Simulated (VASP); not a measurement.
# CdTe (P6_3/mmc) in VASP: single point with PBEsol

Aim: the single point of CdTe with PBEsol.

Program: VASP 6.6.1. These are calculated values, not measurements. Logs are shortened: lines on timing, memory, paths and dates and some standing lists are left out, and cuts for length are marked.

**1. The cell of the first run**

It takes space group P6_3/mmc (No. 194, hexagonal). Conventional cell: a = 4.201 Å, b = 4.201 Å, c = 21.415 Å, α = 90.00°, β = 90.00°, γ = 120.00°. Within 4.0 Å of Cd (site symmetry -6m2) lie 6 Te at 3.06 Å. Within 3.9 Å of Cd (site symmetry 3m) lie 6 Te at 2.99 Å. Te (site symmetry 3m) has 6 Cd at 2.99 to 3.06 Å and 1 Te at 3.73 Å within 3.9 Å. Te (site symmetry -3m) has 6 Cd at 2.99 Å within 3.9 Å.

**2. Single point, PBEsol**

The input, INCAR:

```
ALGO     = Normal         # electronic algorithm
EDIFF    = 1E-7           # SCF threshold, eV
ENCUT    = 520            # plane-wave cutoff, eV
GGA      = PS             # functional
ISIF     = 2              # what is computed and relaxed
ISMEAR   = 0              # smearing method
LASPH    = True           # aspherical terms in the spheres
LCHARG   = False          # write CHGCAR
LREAL    = False          # projectors in reciprocal space
LWAVE    = False          # write WAVECAR
NBANDS   = 66             # bands
NELM     = 100            # most SCF steps
PREC     = Accurate       # precision mode
SIGMA    = 0.1            # smearing width, eV
```

The input, KPOINTS:

```
k-points
0
Gamma
  12 12 2
```

The input, POSCAR:

```
CdTe
1.0
    4.2009993608      0.0000000000      0.0000000000
   -2.1004996804      3.6381721677      0.0000000000
    0.0000000000      0.0000000000     21.4148280668
Cd Te
6 6
Direct
    0.0000000000      0.0000000000      0.0000000000
    0.3333333333      0.6666666667      0.1685113739
    0.6666666667      0.3333333333      0.3314886261
    0.0000000000      0.0000000000      0.5000000000
    0.6666666667      0.3333333333      0.6685113739
    0.3333333333      0.6666666667      0.8314886261
    0.6666666667      0.3333333333      0.0870217731
    0.0000000000      0.0000000000      0.2500000000
    0.3333333333      0.6666666667      0.4129782269
    0.3333333333      0.6666666667      0.5870217731
    0.0000000000      0.0000000000      0.7500000000
    0.6666666667      0.3333333333      0.9129782269
```

Potentials or basis: VASP PAW PBE potentials, release 64 (Cd, Te).

The run is started by

```
$ cat potpaw_PBE.64/Cd/POTCAR potpaw_PBE.64/Te/POTCAR > POTCAR
$ mpirun -np 1 vasp_std > vasp.out
```

OUTCAR:

```text
EDIFF = 1E-7
   ENCUT = 520
   GGA = PS
   ISIF = 2
   ISMEAR = 0
   LASPH = True
   LREAL = False
   NELM = 100
   PREC = Accurate

 ion  position               nearest neighbor table
   1  0.000  0.000  0.000-   7 3.06  12 3.06   7 3.06  12 3.06   7 3.06  12 3.06
   2  0.333  0.667  0.169-   8 2.99   8 2.99   8 2.99   7 2.99   7 2.99   7 2.99
   3  0.667  0.333  0.331-   8 2.99   8 2.99   8 2.99   9 2.99   9 2.99   9 2.99
   4  0.000  0.000  0.500-   9 3.06  10 3.06   9 3.06  10 3.06   9 3.06  10 3.06
   5  0.667  0.333  0.669-  11 2.99  11 2.99  11 2.99  10 2.99  10 2.99  10 2.99
   6  0.333  0.667  0.831-  11 2.99  11 2.99  11 2.99  12 2.99  12 2.99  12 2.99
   7  0.667  0.333  0.087-   2 2.99   2 2.99   2 2.99   1 3.06   1 3.06   1 3.06
   8  0.000  0.000  0.250-   2 2.99   3 2.99   2 2.99   3 2.99   3 2.99   2 2.99
   9  0.333  0.667  0.413-   3 2.99   3 2.99   3 2.99   4 3.06   4 3.06   4 3.06
  10  0.333  0.667  0.587-   5 2.99   5 2.99   5 2.99   4 3.06   4 3.06   4 3.06
  11  0.000  0.000  0.750-   5 2.99   6 2.99   6 2.99   5 2.99   5 2.99   6 2.99
  12  0.667  0.333  0.913-   6 2.99   6 2.99   6 2.99   1 3.06   1 3.06   1 3.06

  LATTYP: Found a hexagonal cell.
 ALAT       =     4.2009993608
 C/A-ratio  =     5.0975556594

  Lattice vectors:

 A1 = (   4.2009993608,   0.0000000000,   0.0000000000)
 A2 = (  -2.1004996804,   3.6381721677,   0.0000000000)
 A3 = (   0.0000000000,   0.0000000000,  21.4148280668)

Analysis of symmetry for initial positions (statically):
=====================================================================
 Subroutine PRICEL returns:
 Original cell was already a primitive cell.

 Routine SETGRP: Setting up the symmetry group for a
 hexagonal supercell.

 Subroutine GETGRP returns: Found 24 space group operations
 (whereof 12 operations were pure point group operations)
 out of a pool of 24 trial point group operations.

The static configuration has the point symmetry D_3h.
 The point group associated with its full space group is D_6h.

Analysis of symmetry for dynamics (positions and initial velocities):
=====================================================================
 Subroutine PRICEL returns:
 Original cell was already a primitive cell.

 Routine SETGRP: Setting up the symmetry group for a
 hexagonal supercell.

 Subroutine GETGRP returns: Found 24 space group operations
 (whereof 12 operations were pure point group operations)
 out of a pool of 24 trial point group operations.

The dynamic configuration has the point symmetry D_3h.
 The point group associated with its full space group is D_6h.

 Subroutine INISYM returns: Found 24 space group operations
 (whereof 12 operations are pure point group operations),
 and found     1 'primitive' translations

----------------------------------------------------------------------------------------

                                     Primitive cell

  volume of cell :     327.3034

  direct lattice vectors                    reciprocal lattice vectors
     4.200999361  0.000000000  0.000000000     0.238038598  0.137431649  0.000000000
    -2.100499680  3.638172168  0.000000000     0.000000000  0.274863298  0.000000000
     0.000000000  0.000000000 21.414828067     0.000000000  0.000000000  0.046696616

  length of vectors
     4.200999361  4.200999361 21.414828067     0.274863298  0.274863298  0.046696616

  position of ions in fractional coordinates (direct lattice)
     0.000000000  0.000000000  0.000000000
     0.333333333  0.666666667  0.168511374
     0.666666667  0.333333333  0.331488626
     0.000000000  0.000000000  0.500000000
     0.666666667  0.333333333  0.668511374
     0.333333333  0.666666667  0.831488626
     0.666666667  0.333333333  0.087021773
     0.000000000  0.000000000  0.250000000
     0.333333333  0.666666667  0.412978227
     0.333333333  0.666666667  0.587021773
     0.000000000  0.000000000  0.750000000
     0.666666667  0.333333333  0.912978227

  ion indices of the primitive-cell ions
   primitive index   ion index
                 1           1
                 2           2
                 3           3
                 4           4
                 5           5
                 6           6
                 7           7
                 8           8
                 9           9
                10          10
                11          11
                12          12

----------------------------------------------------------------------------------------

 KPOINTS: k-points

Automatic generation of k-mesh.
 Grid dimensions read from file:
 generate k-points for:   12   12    2

 Generating k-lattice:

  Cartesian coordinates                     Fractional coordinates (reciprocal lattice)
     0.019836550  0.011452637  0.000000000     0.083333333  0.000000000  0.000000000
     0.000000000  0.022905275  0.000000000     0.000000000  0.083333333  0.000000000
     0.000000000  0.000000000  0.023348308     0.000000000  0.000000000  0.500000000

  Length of vectors
     0.022905275  0.022905275  0.023348308

  Shift w.r.t. Gamma in fractional coordinates (k-lattice)
     0.000000000  0.000000000  0.000000000

 Subroutine IBZKPT returns following result:
 ===========================================

 Found     38 irreducible k-points:

 Following reciprocal coordinates:
            Coordinates               Weight
  0.000000  0.000000  0.000000      1.000000
  0.083333  0.000000  0.000000      6.000000
  0.166667  0.000000  0.000000      6.000000
  0.250000  0.000000  0.000000      6.000000
  0.333333  0.000000  0.000000      6.000000
  0.416667  0.000000  0.000000      6.000000
[... 16 lines left out ...]
  0.250000  0.000000  0.500000      6.000000
  0.333333  0.000000  0.500000      6.000000
 [... further k-points ...]
   k-points           NKPTS =     38   k-points in BZ     NKDIM =     38   number of bands    NBANDS=     66
   number of dos      NEDOS =    301   number of ions     NIONS =     12
   total plane-waves  NPLWV = 163840
   dimension x,y,z NGX =    32 NGY =   32 NGZ =  160
   dimension x,y,z NGXF=    64 NGYF=   64 NGZF=  320
   ions per type =               6   6
   NGX,Y,Z   is equivalent  to a cutoff of  12.66, 12.66, 12.42 a.u.
   NGXF,Y,Z  is equivalent  to a cutoff of  25.33, 25.33, 24.84 a.u.
 SYSTEM =  unknown system
   PREC   = accura    normal or accurate (medium, high low for compatibility)
   ISTART =      0    job   : 0-new  1-cont  2-samecut
   ICHARG =      2    charge: 1-file 2-atom 10-const
   ISPIN  =      1    spin polarized calculation?
   LNONCOLLINEAR =      F non collinear calculations
   LSORBIT =      F    spin-orbit coupling
   LASPH  =      T    aspherical Exc in radial PAW
   ENCUT  =  520.0 eV  38.22 Ry    6.18 a.u.   7.81  7.81 39.82*2*pi/ulx,y,z
   NELM   =    100;   NELMIN=  2; NELMDL= -5     # of ELM steps
   EDIFF  = 0.1E-06   stopping-criterion for ELM
   LREAL  =      F    real-space projection
   EDIFFG = 0.1E-05   stopping-criterion for IOM
   NSW    =      0    number of steps for IOM
   IBRION =     -1    ionic relax: 0-MD 1-quasi-New 2-CG
   NFREE  =      0    steps in history (QN), initial steepest desc. (CG)
   ISIF   =      2    stress and relaxation
   ISYM   =      2    0-nonsym 1-usesym 2-fastsym
   POTIM  = 0.5000    time-step for ionic-motion
   TEBEG  =    0.0;   TEEND  =   0.0 temperature during run
   PSTRESS=    0.0 pullay stress
   NELECT =     108.0000    total number of electrons
   NUPDOWN=      -1.0000    fix difference up-down
   EMIN   =  10.00;   EMAX   =-10.00  energy-range for DOS
   EFERMI =   0.00;   METHOD = LEGACY
   ISMEAR =     0;   SIGMA  =   0.10  broadening in eV -4-tet -1-fermi 0-gaus
   EFERMI_NEDOS =   21; number of points for ismear=-14 and -15
   IALGO  =     38    algorithm
   IMIX   =      4    mixing-type and parameters
     AMIX     =   0.40;   BMIX     =  1.00
     AMIX_MAG =   1.60;   BMIX_MAG =  1.00
  volume/ion in A,a.u.               =      27.28       184.06
  Fermi-wavevector in a.u.,A,eV,Ry     =   1.131269  2.137789 17.412325  1.279770
  Thomas-Fermi vector in A             =   2.267968
   LORBIT       =      0    0 simple, 1 ext, 2 COOP (PROOUT), +10 PAW based schemes
   GGA     = PS    functional components
   LHFCALC =     F    Hartree Fock is set to
   AEXX    =    0.0000 exact exchange contribution
   IVDW    =     0    specifies the selected vdW correction
   LEPSILON=     F    determine dielectric tensor
   LRPA    =     F    only Hartree local field effects (RPA)
 non-spin polarized calculation
 Gauss-broadening in eV      SIGMA  =   0.10
  energy-cutoff  :      520.00
  volume of cell :      327.30
 maximum number of plane-waves:      8844
 NGX is ok and might be reduce to    32

 number of electron     108.0000001 magnetization

 Free energy of the ion-electron system (eV)
  ---------------------------------------------------
  ext. energy  EPLUGINS =         0.00000000
  ---------------------------------------------------
  free energy    TOTEN  =       -30.87984149 eV

  energy without entropy =      -30.84964447  energy(sigma->0) =      -30.86474298

 E-fermi :   4.3041     XC(G=0): -10.0715

 val. band max:        4.3022584559   @ k =   0.5000   0.0000   0.0000
 cond. band min:       4.3091795430   @ k =   0.3333   0.0000   0.0000
 fundamental gap:      0.0069210871
 Fermi energy:         4.3040669962

 k-point     1 :       0.0000    0.0000    0.0000
  band No.  band energies     occupation
      1      -7.7052      2.00000
      2      -7.5129      2.00000
      3      -7.4316      2.00000
      4      -6.9007      2.00000
      5      -6.8971      2.00000
      6      -6.5156      2.00000
[... 58 lines left out ...]
     65       9.0310      0.00000
     66       9.0369      0.00000

 k-point     2 :       0.0833    0.0000    0.0000
  band No.  band energies     occupation
      1      -7.6524      2.00000
      2      -7.4628      2.00000
      3      -7.3900      2.00000
      4      -6.8810      2.00000
      5      -6.8713      2.00000
      6      -6.5169      2.00000
[... 1576 lines left out ...]
     65       8.8062      0.00000
     66       8.8062      0.00000

 [... further k-points ...]

------------------------ aborting loop because EDIFF is reached ----------------------------------------

  FORCE on cell =-STRESS in cart. coord.  units (eV):
  Direction    XX          YY          ZZ          XY          YZ          ZX
  --------------------------------------------------------------------------------------
  -------------------------------------------------------------------------------------
  Total        0.4705683      0.4705683      0.4894898      0.0000000     -0.0000000     -0.0000000
  in kB        2.3034712      2.3034712      2.3960938      0.0000000     -0.0000000     -0.0000000
  external PRESSURE =       2.3343454 kB  Pullay stress =       0.0000000 kB

 VOLUME and BASIS-vectors are now :
 -----------------------------------------------------------------------------
  energy-cutoff  :      520.00
  volume of cell :      327.30
      direct lattice vectors                 reciprocal lattice vectors
     4.200999361  0.000000000  0.000000000     0.238038598  0.137431649  0.000000000
    -2.100499680  3.638172168  0.000000000     0.000000000  0.274863298  0.000000000
     0.000000000  0.000000000 21.414828067     0.000000000  0.000000000  0.046696616

 POSITION                                       TOTAL-FORCE (eV/Angst)
 -----------------------------------------------------------------------------------
      0.00000      0.00000      0.00000         0.000000      0.000000      0.000000
     -0.00000      2.42545      3.60864         0.000000      0.000000      0.002437
      2.10050      1.21272      7.09877         0.000000     -0.000000     -0.002437
      0.00000      0.00000     10.70741         0.000000     -0.000000      0.000000
      2.10050      1.21272     14.31606         0.000000      0.000000      0.002437
     -0.00000      2.42545     17.80619        -0.000000      0.000000     -0.002437
      2.10050      1.21272      1.86356         0.000000     -0.000000     -0.005440
      0.00000      0.00000      5.35371         0.000000      0.000000      0.000000
     -0.00000      2.42545      8.84386        -0.000000      0.000000      0.005440
     -0.00000      2.42545     12.57097        -0.000000      0.000000     -0.005440
      0.00000      0.00000     16.06112         0.000000      0.000000      0.000000
      2.10050      1.21272     19.55127         0.000000     -0.000000      0.005440
 -----------------------------------------------------------------------------------
    total drift:                                0.000000      0.000000     -0.000000

  FREE ENERGIE OF THE ION-ELECTRON SYSTEM (eV)
  ---------------------------------------------------
  free  energy   TOTEN  =       -30.8798414878 eV

  energy  without entropy=      -30.8496444717  energy(sigma->0) =      -30.86474298
```

It took 18 min on 1 thread of Intel Xeon Platinum 8124M at 3.00GHz (Skylake/Cascade Lake), shared host; peak memory 0.81 GiB.

What came out:

* Free energy: -30.8798 eV
* Pressure: 0.2 GPa
* Largest force: 0.005 eV/Å
* Band gap on the k mesh: zero (bands 54 and 55 overlap by 0.43 eV)

Forces in eV/Å, atoms in the order of the input:
```
Cd   0.000  0.000  0.000
Cd   0.000  0.000  0.002
Cd   0.000  0.000 -0.002
Cd   0.000  0.000  0.000
Cd   0.000  0.000  0.002
Cd   0.000  0.000 -0.002
Te   0.000  0.000 -0.005
Te   0.000  0.000  0.000
Te   0.000  0.000  0.005
Te   0.000  0.000 -0.005
Te   0.000  0.000  0.000
Te   0.000  0.000  0.005
```

Caveat: semilocal functionals underestimate gaps, and a narrow one can read as zero; the PAW data sets were made with another functional, which shifts forces and pressure a little; spin-orbit coupling is left out, which moves the levels of the heavy elements.
